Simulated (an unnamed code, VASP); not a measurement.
## Al2O3: VASP beside the unnamed code

The input INCAR:

```
SYSTEM = Al2O3
ALGO     = Normal         ! electronic algorithm
EDIFF    = 1E-6           ! SCF threshold, eV
ENCUT    = 600            ! plane-wave cutoff, eV
GGA      = PS             ! functional
GGA_COMPAT= .False.      
ISIF     = 2              ! what is computed and relaxed
ISMEAR   = 0              ! smearing method
LASPH    = .True.         ! aspherical terms in the spheres
LCHARG   = .True.         ! write CHGCAR
LELF     = .True.         ! ELF
LREAL    = .False.        ! projectors in reciprocal space
LVHAR    = .True.       
LWAVE    = .False.        ! write WAVECAR
NBANDS   = 20             ! bands
NELM     = 120            ! most SCF steps
PREC     = Accurate       ! precision mode
SIGMA    = 0.05           ! smearing width, eV
```

The input KPOINTS:

```
k-points
0
Gamma
  9 9 9
  0 0 0
```

File POSCAR:

```
Al2O3
1.0
    1.4882922619      0.8592659380      5.9264790066
   -1.4882922619      0.8592659380      5.9264790066
    0.0000000000     -1.7185318762      5.9264790065
Al O
2 3
Direct
    0.8130995271      0.8130995271      0.8130995271
    0.3067220637      0.3067220637      0.3067220637
    0.9717869623      0.9717869623      0.9717869623
    0.4178883852      0.4178883852      0.4178883852
    0.1935353343      0.1935353343      0.1935353343
```

Input for the unnamed code:

```yaml
crystal:
  lattice:
    - [1.4882922619, 0.859265938, 5.9264790066]
    - [-1.4882922619, 0.859265938, 5.9264790066]
    - [0.0, -1.7185318762, 5.9264790065]
  atoms:
    - { symbol: Al, position: [0.8130995271, 0.8130995271, 0.8130995271] }
    - { symbol: Al, position: [0.3067220637, 0.3067220637, 0.3067220637] }
    - { symbol: O, position: [0.9717869623, 0.9717869623, 0.9717869623] }
    - { symbol: O, position: [0.4178883852, 0.4178883852, 0.4178883852] }
    - { symbol: O, position: [0.1935353343, 0.1935353343, 0.1935353343] }
basis:
  ecutwfc: 520.0
kpoints:
  mp_grid: { grid: [9, 9, 9] }
hamiltonian:
  xc: pbesol
  pseudopotentials: { kind: paw, paw: { folder: soft_1 } }
scf:
  occupations: { method: gaussian, width: 0.05 }
output:
  forces: true
  stress: true
  eigenvalues: true
  write_density: true
  write_potential: true
  elf: true
  volumetric_format: npy
```

Alike in both runs: task single point; functional PBEsol; k mesh 9 × 9 × 9; occupations gaussian, width 0.05 eV; no spin polarisation.

```csv
,VASP,unnamed code
version,VASP 6.6.1,unnamed code
potentials or method,"VASP PAW PBE potentials, release 64 (Al, O), cutoff 600 eV","scalar-relativistic, plane waves, PAW"
valence electrons in the cell,24,24
```

The unnamed code gave:

```
gap on the k mesh at the Fermi level (eV)                     : 4.18
least direct gap on the mesh (eV)                             : 4.18
pressure (GPa)                                                : 2.0
traceless stress, the component that is largest in VASP (GPa) : -11.73
rms of the force components (eV/Å)                            : 0.800
```

Task: Which values does VASP return?

Result: gap on the k mesh at the Fermi level (eV): 4.19; least direct gap on the mesh (eV): 4.19; pressure (GPa): 2.0; traceless stress, the component that is largest in VASP (GPa): -11.95; rms of the force components (eV/Å): 0.799.

VASP's potentials were made for PBE, not for PBEsol, and the unnamed code warns of the same on its side. Atom by atom the forces differ by 0.002 eV/Å (rms over components).

Cost of the runs:

- unnamed code: 5.7 s of wall time on 1 thread of an Intel Xeon 6975P-C (Granite Rapids), started by `dft run input.yaml --threads 1 --pin off --max-ram 2048MiB --backend cpu --events-out ev --progress --plain --runs-dir out`.

Each time is that of a single run on a host shared with other jobs, which can slow it. A run may also have computed things that aren't shown. The unnamed code was a development build. These times show the scale of the cost.
